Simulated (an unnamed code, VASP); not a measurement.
Two plane-wave programs on Zn4O

```
CELL_PARAMETERS angstrom
2.90000 0.00000 0.00000
-1.45000 2.51147 0.00000
0.00000 0.00000 8.86000
ATOMIC_POSITIONS crystal
Zn 0.66667 0.33333 0.87000
Zn 0.33333 0.66667 0.13000
Zn 0.33333 0.66667 0.62000
Zn 0.66667 0.33333 0.38000
O 0.00000 0.00000 0.00000
```

Alike in both runs: task relaxation of cell and atoms; functional PBE; k mesh 6 × 6 × 2; occupations gaussian, width 0.2 eV; no spin polarisation.

```csv
,VASP,unnamed code
version,VASP 6.6.1,unnamed code
potentials or method,"VASP PAW PBE potentials, release 64 (Zn, O)","scalar-relativistic, plane waves, PAW"
plane-wave cutoff (eV),600,420
valence electrons in the cell,54,54
```

|  | VASP | unnamed code | unnamed code less VASP |
| --- | --- | --- | --- |
| gap on the k mesh at the Fermi level, each at its own relaxed structure (eV) | none | none | - |
| relaxed volume (Å³/atom) | 13.68 | 13.54 | -0.136 |
| relaxed length of the cell vector where the two differ most in proportion (Å) | 3.020 | 3.001 | -0.0193 |

A gap of «none» marks a metal or a gap that the smearing closes.

The k mesh is coarse, so the values compare programs but aren't converged.

How long it took:

- unnamed code: 7.1 s of wall time on 1 thread of an Intel Xeon 6975P-C (Granite Rapids), started by `dft run input.yaml --threads 1 --pin off --max-ram 2560MiB --backend cpu --events-out ev --progress --plain --runs-dir out`.

Each run was timed once on a host shared with other jobs, which can slow it. The unnamed code's time covers its whole relaxation, of 5 steps. The unnamed code was a development build.
